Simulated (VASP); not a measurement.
# Be3Te2S (P-62m) in VASP: single point with PBE

Aim: the single point of Be3Te2S with PBE.

Everything below comes from runs of VASP 6.6.1. Logs are shortened: lines on timing, memory, paths and dates and some standing lists are left out, and cuts for length are marked.

## 1. The cell of the first run

Symmetry: P-62m, No. 189, hexagonal system. The conventional cell has a = 5.317 Å, b = 5.317 Å, c = 4.522 Å, α = 90.00°, β = 90.00°, γ = 120.00°. Within 3.9 Å of Be (site symmetry m2m) lie 4 Te at 2.78 Å and 6 Be at 2.79 to 3.76 Å and 4 S at 3.13 to 3.88 Å. Te (site symmetry -6) has 6 Be at 2.78 Å and 3 S at 3.07 Å and 3 Te at 3.07 Å within 3.7 Å. S (site symmetry -62m) has 6 Te at 3.07 Å and 12 Be at 3.13 to 3.88 Å within 4.0 Å.

The cell was generated, and may not be a known phase.

## 2. Single point, PBE

INCAR reads:

```
PREC = Accurate ; ENCUT = 600
EDIFF = 1E-6 ; ISMEAR = 0
SIGMA = 0.15 ; LREAL = False
LASPH = True ; NELM = 120
ALGO = Normal ; ISIF = 2
LWAVE = False ; LCHARG = False
GGA = PE ; NBANDS = 21
GGA_COMPAT = False
```

KPOINTS reads:

```
Automatic mesh
0
Gamma
  3 3 2
```

POSCAR reads:

```
Be3Te2S
1.0
    5.3174110197     -0.0000000032      0.0000000000
   -2.6587055070      4.6050130271      0.0000000000
    0.0000000000      0.0000000000      4.5217616617
Be Te S
3 2 1
Direct
    0.4080914979      0.0000000000      0.0000000000
    0.0000000000      0.4080914979      0.0000000000
    0.5919085021      0.5919085021      0.0000000000
    0.3333333333      0.6666666667      0.5000000000
    0.6666666667      0.3333333333      0.5000000000
    0.0000000000      0.0000000000      0.5000000000
```

Potentials or basis: VASP PAW PBE potentials, release 64 (Be, Te, S).

Started as:

```sh
> cat potpaw_PBE.64/Be/POTCAR potpaw_PBE.64/Te/POTCAR potpaw_PBE.64/S/POTCAR > POTCAR
> mpirun -np 1 vasp_std > vasp.out
```

OUTCAR:

```text
PREC = Accurate
   ENCUT = 600
   EDIFF = 1E-6
   ISMEAR = 0
   LREAL = False
   LASPH = True
   NELM = 120
   ISIF = 2
   GGA = PE

 ion  position               nearest neighbor table
   1  0.408  0.000  0.000-   4 2.78   4 2.78   5 2.78   5 2.78
   2  0.000  0.408  0.000-   5 2.78   5 2.78   4 2.78   4 2.78
   3  0.592  0.592  0.000-   4 2.78   4 2.78   5 2.78   5 2.78
   4  0.333  0.667  0.500-   1 2.78   1 2.78   2 2.78   2 2.78   3 2.78   3 2.78   6 3.07   5 3.07
                             5 3.07   6 3.07   6 3.07   5 3.07
   5  0.667  0.333  0.500-   2 2.78   2 2.78   1 2.78   1 2.78   3 2.78   3 2.78   6 3.07   4 3.07
                             4 3.07   6 3.07   6 3.07   4 3.07
   6  0.000  0.000  0.500-   4 3.07   5 3.07   5 3.07   4 3.07   5 3.07   4 3.07

  LATTYP: Found a hexagonal cell.
 ALAT       =     5.3174110197
 C/A-ratio  =     0.8503690320

  Lattice vectors:

 A1 = (   5.3174110197,  -0.0000000032,   0.0000000000)
 A2 = (  -2.6587055070,   4.6050130271,   0.0000000000)
 A3 = (   0.0000000000,   0.0000000000,   4.5217616617)

Analysis of symmetry for initial positions (statically):
=====================================================================
 Subroutine PRICEL returns:
 Original cell was already a primitive cell.

 Routine SETGRP: Setting up the symmetry group for a
 hexagonal supercell.

 Subroutine GETGRP returns: Found 12 space group operations
 (whereof 12 operations were pure point group operations)
 out of a pool of 24 trial point group operations.

The static configuration has the point symmetry D_3h.

Analysis of symmetry for dynamics (positions and initial velocities):
=====================================================================
 Subroutine PRICEL returns:
 Original cell was already a primitive cell.

 Routine SETGRP: Setting up the symmetry group for a
 hexagonal supercell.

 Subroutine GETGRP returns: Found 12 space group operations
 (whereof 12 operations were pure point group operations)
 out of a pool of 24 trial point group operations.

The dynamic configuration has the point symmetry D_3h.

 Subroutine INISYM returns: Found 12 space group operations
 (whereof 12 operations are pure point group operations),
 and found     1 'primitive' translations

----------------------------------------------------------------------------------------

                                     Primitive cell

[... 81 lines left out ...]
   EDIFFG = 0.1E-04   stopping-criterion for IOM
   NSW    =      0    number of steps for IOM
   IBRION =     -1    ionic relax: 0-MD 1-quasi-New 2-CG
   NFREE  =      0    steps in history (QN), initial steepest desc. (CG)
   ISIF   =      2    stress and relaxation
   ISYM   =      2    0-nonsym 1-usesym 2-fastsym
   POTIM  = 0.5000    time-step for ionic-motion
   TEBEG  =    0.0;   TEEND  =   0.0 temperature during run
   PSTRESS=    0.0 pullay stress
   NELECT =      24.0000    total number of electrons
   NUPDOWN=      -1.0000    fix difference up-down
   EMIN   =  10.00;   EMAX   =-10.00  energy-range for DOS
   EFERMI =   0.00;   METHOD = LEGACY
   ISMEAR =     0;   SIGMA  =   0.15  broadening in eV -4-tet -1-fermi 0-gaus
   EFERMI_NEDOS =   21; number of points for ismear=-14 and -15
   IALGO  =     38    algorithm
   IMIX   =      4    mixing-type and parameters
     AMIX     =   0.40;   BMIX     =  1.00
     AMIX_MAG =   1.60;   BMIX_MAG =  1.00
  volume/ion in A,a.u.               =      18.45       124.53
  Fermi-wavevector in a.u.,A,eV,Ry     =   0.983405  1.858366 13.157990  0.967085
  Thomas-Fermi vector in A             =   2.114560
   LORBIT       =      0    0 simple, 1 ext, 2 COOP (PROOUT), +10 PAW based schemes
   GGA     = PE    functional components
   LHFCALC =     F    Hartree Fock is set to
   AEXX    =    0.0000 exact exchange contribution
   IVDW    =     0    specifies the selected vdW correction
   LEPSILON=     F    determine dielectric tensor
   LRPA    =     F    only Hartree local field effects (RPA)
 non-spin polarized calculation
 Gauss-broadening in eV      SIGMA  =   0.15
  energy-cutoff  :      600.00
  volume of cell :      110.72
 maximum number of plane-waves:      3726
 NGX is ok and might be reduce to    42

 number of electron      24.0000003 magnetization

 Free energy of the ion-electron system (eV)
  ---------------------------------------------------
  ext. energy  EPLUGINS =         0.00000000
  ---------------------------------------------------
  free energy    TOTEN  =       -16.66765368 eV

  energy without entropy =      -16.64298466  energy(sigma->0) =      -16.65531917

 E-fermi :   6.6879     XC(G=0):  -9.8540

 val. band max:        6.4950507618   @ k =   0.3333   0.0000   0.5000
 cond. band min:       6.7310808033   @ k =   0.0000   0.0000   0.5000
 fundamental gap:      0.2360300415
 Fermi energy:         6.6878696893

 k-point     1 :       0.0000    0.0000    0.0000
  band No.  band energies     occupation
      1      -7.9613      2.00000
      2      -4.5714      2.00000
      3      -3.5526      2.00000
      4       1.1112      2.00000
      5       1.1645      2.00000
      6       1.1645      2.00000
[... 133 lines left out ...]
     20      11.7553      0.00000
     21      11.7554      0.00000

------------------------ aborting loop because EDIFF is reached ----------------------------------------

  FORCE on cell =-STRESS in cart. coord.  units (eV):
  Direction    XX          YY          ZZ          XY          YZ          ZX
  --------------------------------------------------------------------------------------
  -------------------------------------------------------------------------------------
  Total        0.0641600      0.0641600      0.2742368      0.0000000     -0.0000000     -0.0000000
  in kB        0.9284028      0.9284028      3.9682360      0.0000000     -0.0000000     -0.0000000
  external PRESSURE =       1.9416805 kB  Pullay stress =       0.0000000 kB

 VOLUME and BASIS-vectors are now :
 -----------------------------------------------------------------------------
  energy-cutoff  :      600.00
  volume of cell :      110.72
      direct lattice vectors                 reciprocal lattice vectors
     5.317411020 -0.000000003  0.000000000     0.188061445  0.108577326  0.000000000
    -2.658705507  4.605013027  0.000000000     0.000000000  0.217154652  0.000000000
     0.000000000  0.000000000  4.521761662     0.000000000  0.000000000  0.221152744

 POSITION                                       TOTAL-FORCE (eV/Angst)
 -----------------------------------------------------------------------------------
      2.16999     -0.00000      0.00000        -0.006805      0.000000      0.000000
     -1.08500      1.87927      0.00000         0.003402     -0.005893      0.000000
      1.57371      2.72575      0.00000         0.003402      0.005893      0.000000
      0.00000      3.07001      2.26088         0.000000     -0.000000      0.000000
      2.65871      1.53500      2.26088         0.000000     -0.000000      0.000000
      0.00000      0.00000      2.26088         0.000000     -0.000000      0.000000
 -----------------------------------------------------------------------------------
    total drift:                               -0.000000     -0.000000     -0.000000

  FREE ENERGIE OF THE ION-ELECTRON SYSTEM (eV)
  ---------------------------------------------------
  free  energy   TOTEN  =       -16.6676536798 eV

  energy  without entropy=      -16.6429846619  energy(sigma->0) =      -16.65531917
```

OSZICAR:

```text
N       E                     dE             d eps       ncg     rms          rms(c)
DAV:   1     0.916328927431E+02    0.91633E+02   -0.10406E+04   252   0.108E+03
DAV:   2    -0.903158988634E+01   -0.10066E+03   -0.96784E+02   319   0.166E+02
DAV:   3    -0.167970854741E+02   -0.77655E+01   -0.75883E+01   344   0.474E+01
DAV:   4    -0.169488591853E+02   -0.15177E+00   -0.14939E+00   315   0.767E+00
DAV:   5    -0.169525867066E+02   -0.37275E-02   -0.37246E-02   371   0.127E+00    0.176E+01
DAV:   6    -0.166815105797E+02    0.27108E+00   -0.99522E-01   316   0.424E+00    0.120E+01
DAV:   7    -0.166710904811E+02    0.10420E-01   -0.22702E-01   308   0.230E+00    0.543E+00
DAV:   8    -0.166690671253E+02    0.20234E-02   -0.29082E-02   310   0.968E-01    0.833E-01
DAV:   9    -0.166676990988E+02    0.13680E-02   -0.60380E-03   297   0.368E-01    0.581E-01
DAV:  10    -0.166676681149E+02    0.30984E-04   -0.14410E-03   295   0.187E-01    0.880E-02
DAV:  11    -0.166676622441E+02    0.58708E-05   -0.86415E-05   326   0.484E-02    0.112E-01
DAV:  12    -0.166676571020E+02    0.51421E-05   -0.68836E-06   316   0.138E-02    0.503E-02
DAV:  13    -0.166676545629E+02    0.25390E-05   -0.44028E-06   292   0.902E-03    0.193E-02
DAV:  14    -0.166676536798E+02    0.88311E-06   -0.86095E-07   169   0.444E-03
   1 F= -.16667654E+02 E0= -.16655319E+02  d E =-.246690E-01
```

stdout:

```text
POSCAR found type information on POSCAR BeTeS
 POSCAR found :  3 types and       6 ions
 scaLAPACK will be used
 LDA part: xc-table for (Slater+PW92), standard interpolation
 POSCAR, INCAR and KPOINTS ok, starting setup
 FFT: planning ... GRIDC
 FFT: planning ... GRID_SOFT
 FFT: planning ... GRID
 WAVECAR not read
 entering main loop
```

Wall time 26 s (1 thread of Intel Xeon 8481C, shared host); peak memory 0.25 GiB.

Results:

```yaml
Free_energy: -16.6677 eV
Pressure: 0.2 GPa
Largest_force: 0.007 eV/Å
Band_gap_on_the_k_mesh: zero (bands 12 and 13 overlap by 1.07 eV)
```

Forces on the atoms (eV/Å):
```
Be  -0.007  0.000  0.000
Be   0.003 -0.006  0.000
Be   0.003  0.006  0.000
Te   0.000  0.000  0.000
Te   0.000  0.000  0.000
S    0.000  0.000  0.000
```

Caveat: the k points lie up to 0.69 Å⁻¹ apart, too coarse for converged energies and pressures of a metal; spin-orbit coupling is left out, which moves the levels of the heavy elements.

The gap in the log of VASP goes by the Fermi energy; the results here count the filled bands.